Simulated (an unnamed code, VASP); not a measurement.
## WS2 in VASP and in the unnamed code

```
W S
1.0
     1.58370    0.91435    6.68397
    -1.58370    0.91435    6.68397
     0.00000   -1.82870    6.68397
W S
1 2
Direct
  0.99936 0.99936 0.99936
  0.75547 0.75547 0.75547
  0.57647 0.57647 0.57647
```

Alike in both runs: task single point; functional PBEsol; dispersion D3(BJ); k mesh 12 × 12 × 12; occupations gaussian, width 0.05 eV; no spin polarisation.

```csv
,VASP,unnamed code
version,VASP 6.6.1,unnamed code
potentials or method,"VASP PAW PBE potentials, release 64 (W_sv, S)","scalar-relativistic, plane waves, PAW"
plane-wave cutoff (eV),520,420
valence electrons in the cell,26,26
```

|  | VASP | unnamed code | unnamed code less VASP |
| --- | --- | --- | --- |
| gap on the k mesh at the Fermi level (eV) | 0.87 | 0.87 | -0.003 |
| least direct gap on the mesh (eV) | 1.59 | 1.58 | -0.003 |
| pressure (GPa) | -22.2 | -22.3 | -0.05 |
| traceless stress, the component that is largest in VASP (GPa) | -15.18 | -15.19 | -0.008 |
| rms of the force components (eV/Å) | 1.617 | 1.621 | +0.0046 |

VASP's potentials were made for PBE, not for PBEsol, and the unnamed code warns of the same on its side. Atom by atom the forces differ by 0.005 eV/Å (rms over components).

Spin-orbit coupling is off throughout.

How long it took:

|  | VASP | unnamed code |
| --- | --- | --- |
| wall time | not given | 34 s |
| run on | 1 core | 1 thread |
| processor | Intel Xeon Platinum 8259CL (Skylake/Cascade Lake) | Arm Neoverse N1 |
| launch command | `mpirun -np 1 vasp_std > vasp.out` | `dft run input.yaml --threads 1 --pin off --max-ram 2048MiB --backend cpu --events-out ev --progress --plain --runs-dir out` |

Each run was timed once on a host shared with other jobs, which can slow it. A run may also have computed things that aren't shown. The unnamed code was a development build.
